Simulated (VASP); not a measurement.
# Ti (P-3m1) in VASP: a series of runs

The runs below take Ti through single point, with PBE.

Program: VASP 6.6.1. These are calculated values, not measurements. Logs are shortened: lines on timing, memory, paths and dates and some standing lists are left out, and cuts for length are marked.

## (1) The cell of the first run

The structure is trigonal, space group P-3m1 (No. 164). The conventional cell has a = 2.938 Å, b = 2.938 Å, c = 4.651 Å, α = 90.00°, β = 90.00°, γ = 120.00°. Within 3.7 Å of Ti (site symmetry 3m) lie 12 Ti at 2.81 to 2.95 Å.

## (2) Single point, PBE (atoms displaced along a vibrational mode)

INCAR

```
PREC = Accurate
ENCUT = 500
EDIFF = 1E-6
ISMEAR = 0
SIGMA = 0.15
LREAL = False
LASPH = True
NELM = 120
ALGO = Normal
ISIF = 2
LWAVE = False
LCHARG = False
GGA = PE
NBANDS = 19
GGA_COMPAT = False
```

KPOINTS

```
Automatic mesh
0
Gamma
  24 24 14
```

POSCAR

```
Ti
1.0
    2.9384580613      0.0000000000      0.0000000000
   -1.4692290306      2.5447793290      0.0000000000
    0.0000000000      0.0000000000      4.6506340146
Ti
2
Direct
    0.3333333333      0.6666666667      0.2403239000
    0.6666666667      0.3333333333      0.7596761000
```

Potentials or basis: VASP PAW PBE potentials, release 64 (Ti_sv).

On the command line:

```sh
$ cat potpaw_PBE.64/Ti_sv/POTCAR > POTCAR
$ mpirun -np 1 vasp_std > vasp.out
```

OUTCAR:

```text
PREC = Accurate
   ENCUT = 500
   EDIFF = 1E-6
   ISMEAR = 0
   LREAL = False
   LASPH = True
   NELM = 120
   ISIF = 2
   GGA = PE

 ion  position               nearest neighbor table
   1  0.333  0.667  0.240-   2 2.81   2 2.81   2 2.81
   2  0.667  0.333  0.760-   1 2.81   1 2.81   1 2.81

  LATTYP: Found a hexagonal cell.
 ALAT       =     2.9384580613
 C/A-ratio  =     1.5826783699

  Lattice vectors:

 A1 = (   2.9384580613,   0.0000000000,   0.0000000000)
 A2 = (  -1.4692290306,   2.5447793290,   0.0000000000)
 A3 = (   0.0000000000,   0.0000000000,   4.6506340146)

Analysis of symmetry for initial positions (statically):
=====================================================================
 Subroutine PRICEL returns:
 Original cell was already a primitive cell.

 Routine SETGRP: Setting up the symmetry group for a
 hexagonal supercell.

 Subroutine GETGRP returns: Found 12 space group operations
 (whereof 12 operations were pure point group operations)
 out of a pool of 24 trial point group operations.

The static configuration has the point symmetry D_3d.

Analysis of symmetry for dynamics (positions and initial velocities):
=====================================================================
 Subroutine PRICEL returns:
 Original cell was already a primitive cell.

 Routine SETGRP: Setting up the symmetry group for a
 hexagonal supercell.

 Subroutine GETGRP returns: Found 12 space group operations
 (whereof 12 operations were pure point group operations)
 out of a pool of 24 trial point group operations.

The dynamic configuration has the point symmetry D_3d.

 Subroutine INISYM returns: Found 12 space group operations
 (whereof 12 operations are pure point group operations),
 and found     1 'primitive' translations

----------------------------------------------------------------------------------------

                                     Primitive cell

  volume of cell :      34.7762

  direct lattice vectors                    reciprocal lattice vectors
     2.938458061  0.000000000  0.000000000     0.340314539  0.196480691  0.000000000
    -1.469229031  2.544779329  0.000000000     0.000000000  0.392961381  0.000000000
     0.000000000  0.000000000  4.650634015     0.000000000  0.000000000  0.215024445

  length of vectors
     2.938458061  2.938458061  4.650634015     0.392961381  0.392961381  0.215024445

  position of ions in fractional coordinates (direct lattice)
     0.333333333  0.666666667  0.240323900
     0.666666667  0.333333333  0.759676100

  ion indices of the primitive-cell ions
   primitive index   ion index
                 1           1
                 2           2

----------------------------------------------------------------------------------------

 KPOINTS: Automatic mesh

Automatic generation of k-mesh.
 Grid dimensions read from file:
 generate k-points for:   24   24   14

 Generating k-lattice:

  Cartesian coordinates                     Fractional coordinates (reciprocal lattice)
     0.014179772  0.008186695  0.000000000     0.041666667 -0.000000000  0.000000000
     0.000000000  0.016373391  0.000000000     0.000000000  0.041666667  0.000000000
     0.000000000  0.000000000  0.015358889     0.000000000  0.000000000  0.071428571

  Length of vectors
     0.016373391  0.016373391  0.015358889

  Shift w.r.t. Gamma in fractional coordinates (k-lattice)
     0.000000000  0.000000000  0.000000000

 Subroutine IBZKPT returns following result:
 ===========================================

 Found    776 irreducible k-points:

 Following reciprocal coordinates:
            Coordinates               Weight
  0.000000  0.000000  0.000000      1.000000
  0.041667  0.000000  0.000000      6.000000
  0.083333  0.000000  0.000000      6.000000
  0.125000  0.000000  0.000000      6.000000
  0.166667 -0.000000  0.000000      6.000000
  0.208333  0.000000  0.000000      6.000000
[... 16 lines left out ...]
  0.416667  0.041667  0.000000     12.000000
  0.458333  0.041667  0.000000     12.000000
 [... further k-points ...]
   k-points           NKPTS =    776   k-points in BZ     NKDIM =    776   number of bands    NBANDS=     19
   number of dos      NEDOS =    301   number of ions     NIONS =      2
   total plane-waves  NPLWV =  20736
   dimension x,y,z NGX =    24 NGY =   24 NGZ =   36
   dimension x,y,z NGXF=    48 NGYF=   48 NGZF=   72
   ions per type =               2
   NGX,Y,Z   is equivalent  to a cutoff of  13.58, 13.58, 12.87 a.u.
   NGXF,Y,Z  is equivalent  to a cutoff of  27.16, 27.16, 25.74 a.u.
 SYSTEM =  unknown system
   PREC   = accura    normal or accurate (medium, high low for compatibility)
   ISTART =      0    job   : 0-new  1-cont  2-samecut
   ICHARG =      2    charge: 1-file 2-atom 10-const
   ISPIN  =      1    spin polarized calculation?
   LNONCOLLINEAR =      F non collinear calculations
   LSORBIT =      F    spin-orbit coupling
   LASPH  =      T    aspherical Exc in radial PAW
   ENCUT  =  500.0 eV  36.75 Ry    6.06 a.u.   5.36  5.36  8.48*2*pi/ulx,y,z
   NELM   =    120;   NELMIN=  2; NELMDL= -5     # of ELM steps
   EDIFF  = 0.1E-05   stopping-criterion for ELM
   LREAL  =      F    real-space projection
   EDIFFG = 0.1E-04   stopping-criterion for IOM
   NSW    =      0    number of steps for IOM
   IBRION =     -1    ionic relax: 0-MD 1-quasi-New 2-CG
   NFREE  =      0    steps in history (QN), initial steepest desc. (CG)
   ISIF   =      2    stress and relaxation
   ISYM   =      2    0-nonsym 1-usesym 2-fastsym
   POTIM  = 0.5000    time-step for ionic-motion
   TEBEG  =    0.0;   TEEND  =   0.0 temperature during run
   PSTRESS=    0.0 pullay stress
   NELECT =      24.0000    total number of electrons
   NUPDOWN=      -1.0000    fix difference up-down
   EMIN   =  10.00;   EMAX   =-10.00  energy-range for DOS
   EFERMI =   0.00;   METHOD = LEGACY
   ISMEAR =     0;   SIGMA  =   0.15  broadening in eV -4-tet -1-fermi 0-gaus
   EFERMI_NEDOS =   21; number of points for ismear=-14 and -15
   IALGO  =     38    algorithm
   IMIX   =      4    mixing-type and parameters
     AMIX     =   0.40;   BMIX     =  1.00
     AMIX_MAG =   1.60;   BMIX_MAG =  1.00
  volume/ion in A,a.u.               =      17.39       117.34
  Fermi-wavevector in a.u.,A,eV,Ry     =   1.446721  2.733905 28.476998  2.093000
  Thomas-Fermi vector in A             =   2.564757
   LORBIT       =      0    0 simple, 1 ext, 2 COOP (PROOUT), +10 PAW based schemes
   GGA     = PE    functional components
   LHFCALC =     F    Hartree Fock is set to
   AEXX    =    0.0000 exact exchange contribution
   IVDW    =     0    specifies the selected vdW correction
   LEPSILON=     F    determine dielectric tensor
   LRPA    =     F    only Hartree local field effects (RPA)
 non-spin polarized calculation
 Gauss-broadening in eV      SIGMA  =   0.15
  energy-cutoff  :      500.00
  volume of cell :       34.78
 maximum number of plane-waves:       911
 NGX is ok and might be reduce to    24

 number of electron      23.9999995 magnetization

 Free energy of the ion-electron system (eV)
  ---------------------------------------------------
  ext. energy  EPLUGINS =         0.00000000
  ---------------------------------------------------
  free energy    TOTEN  =       -15.66992262 eV

  energy without entropy =      -15.64721463  energy(sigma->0) =      -15.65856862

 E-fermi :   8.3324     XC(G=0): -11.4886

 val. band max:        8.3323512951   @ k =   0.1250   0.0833   0.2857
 cond. band min:       8.3336122108   @ k =  -0.2500  -0.4167   0.2857
 fundamental gap:      0.0012609157
 Fermi energy:         8.3323710257

 k-point     1 :       0.0000    0.0000    0.0000
  band No.  band energies     occupation
      1     -48.5426      2.00000
      2     -48.4005      2.00000
      3     -25.1352      2.00000
      4     -24.4881      2.00000
      5     -24.4881      2.00000
      6     -24.4176      2.00000
[... 11 lines left out ...]
     18       9.9926      0.00000
     19      11.4845      0.00000

 k-point     2 :       0.0417    0.0000    0.0000
  band No.  band energies     occupation
      1     -48.5409      2.00000
      2     -48.3998      2.00000
      3     -25.1314      2.00000
      4     -24.4965      2.00000
      5     -24.4907      2.00000
      6     -24.4187      2.00000
[... 11 lines left out ...]
     18       9.9724      0.00000
     19      11.4999      0.00000

 k-point     3 :       0.0833    0.0000    0.0000
  band No.  band energies     occupation
      1     -48.5358      2.00000
      2     -48.3979      2.00000
      3     -25.1201      2.00000
      4     -24.5207      2.00000
      5     -24.4985      2.00000
      6     -24.4227      2.00000
[... 11 lines left out ...]
     18       9.9311      0.00000
     19      11.5416      0.00000

 k-point     4 :       0.1250    0.0000    0.0000
  band No.  band energies     occupation
      1     -48.5276      2.00000
      2     -48.3950      2.00000
      3     -25.1019      2.00000
      4     -24.5586      2.00000
      5     -24.5106      2.00000
      6     -24.4522      2.00000
[... 11 lines left out ...]
     18       9.9503      0.00000
     19      11.5990      0.00000

 k-point     5 :       0.1667   -0.0000    0.0000
  band No.  band energies     occupation
      1     -48.5166      2.00000
      2     -48.3913      2.00000
      3     -25.0773      2.00000
      4     -24.6075      2.00000
      5     -24.5261      2.00000
      6     -24.5002      2.00000
[... 11 lines left out ...]
     18      10.0966      0.00000
     19      11.6616      0.00000
[... 334 lines left out ...]
      2     -48.3769      2.00000
      3     -24.9255      2.00000
      4     -24.8650      2.00000
      5     -24.7395      2.00000
      6     -24.6068      2.00000
[... 11 lines left out ...]
     18      11.4302      0.00000
     19      11.8530      0.00000

 k-point    22 :       0.3750    0.0417    0.0000
  band No.  band energies     occupation
      1     -48.4392      2.00000
      2     -48.3765      2.00000
      3     -24.9191      2.00000
      4     -24.8874      2.00000
      5     -24.7680      2.00000
      6     -24.6207      2.00000
[... 11 lines left out ...]
     18      11.7792      0.00000
     19      11.8749      0.00000

 k-point    23 :       0.4167    0.0417    0.0000
  band No.  band energies     occupation
      1     -48.4295      2.00000
      2     -48.3770      2.00000
      3     -24.9448      2.00000
      4     -24.8781      2.00000
      5     -24.7786      2.00000
      6     -24.6305      2.00000
[... 11 lines left out ...]
     18      11.8842      0.00000
     19      12.1938      0.00000

 k-point    24 :       0.4583    0.0417    0.0000
  band No.  band energies     occupation
      1     -48.4240      2.00000
      2     -48.3777      2.00000
      3     -24.9600      2.00000
      4     -24.8759      2.00000
      5     -24.7773      2.00000
      6     -24.6358      2.00000
[... 11 lines left out ...]
     18      11.9003      0.00000
     19      12.6087      0.00000

 [... further k-points ...]

------------------------ aborting loop because EDIFF is reached ----------------------------------------

  FORCE on cell =-STRESS in cart. coord.  units (eV):
  Direction    XX          YY          ZZ          XY          YZ          ZX
  --------------------------------------------------------------------------------------
  -------------------------------------------------------------------------------------
  Total       -0.0089787     -0.0089787      0.0773064     -0.0000000      0.0000000      0.0000000
  in kB       -0.4136595     -0.4136595      3.5615946     -0.0000000      0.0000000      0.0000000
  external PRESSURE =       0.9114252 kB  Pullay stress =       0.0000000 kB

 VOLUME and BASIS-vectors are now :
 -----------------------------------------------------------------------------
  energy-cutoff  :      500.00
  volume of cell :       34.78
      direct lattice vectors                 reciprocal lattice vectors
     2.938458061  0.000000000  0.000000000     0.340314539  0.196480691  0.000000000
    -1.469229031  2.544779329  0.000000000     0.000000000  0.392961381  0.000000000
     0.000000000  0.000000000  4.650634015     0.000000000  0.000000000  0.215024445

 POSITION                                       TOTAL-FORCE (eV/Angst)
 -----------------------------------------------------------------------------------
     -0.00000      1.69652      1.11766         0.000000     -0.000000      0.320394
      1.46923      0.84826      3.53298        -0.000000      0.000000     -0.320394
 -----------------------------------------------------------------------------------
    total drift:                               -0.000000      0.000000      0.000000

  FREE ENERGIE OF THE ION-ELECTRON SYSTEM (eV)
  ---------------------------------------------------
  free  energy   TOTEN  =       -15.6699226165 eV

  energy  without entropy=      -15.6472146287  energy(sigma->0) =      -15.65856862
```

Run time: 9.5 min. Hardware: 1 thread of Oxide Virtual Turin-like, shared host; peak memory 0.44 GiB.

What came out:

* Free energy: -15.6699 eV
* Pressure: 0.1 GPa
* Largest force: 0.320 eV/Å
* Band gap on the k mesh: zero (bands 12 and 13 overlap by 1.12 eV)

Forces on the atoms (eV/Å):
```
Ti   0.000  0.000  0.320
Ti   0.000  0.000 -0.320
```

Stress tensor (GPa, compression positive):
```
-0.04  0.00  0.00
 0.00 -0.04  0.00
 0.00  0.00  0.36
```

Caveat: the cell differs from its parent crystal (atoms displaced along a vibrational mode).

(Part 1 of 2 ends here.)
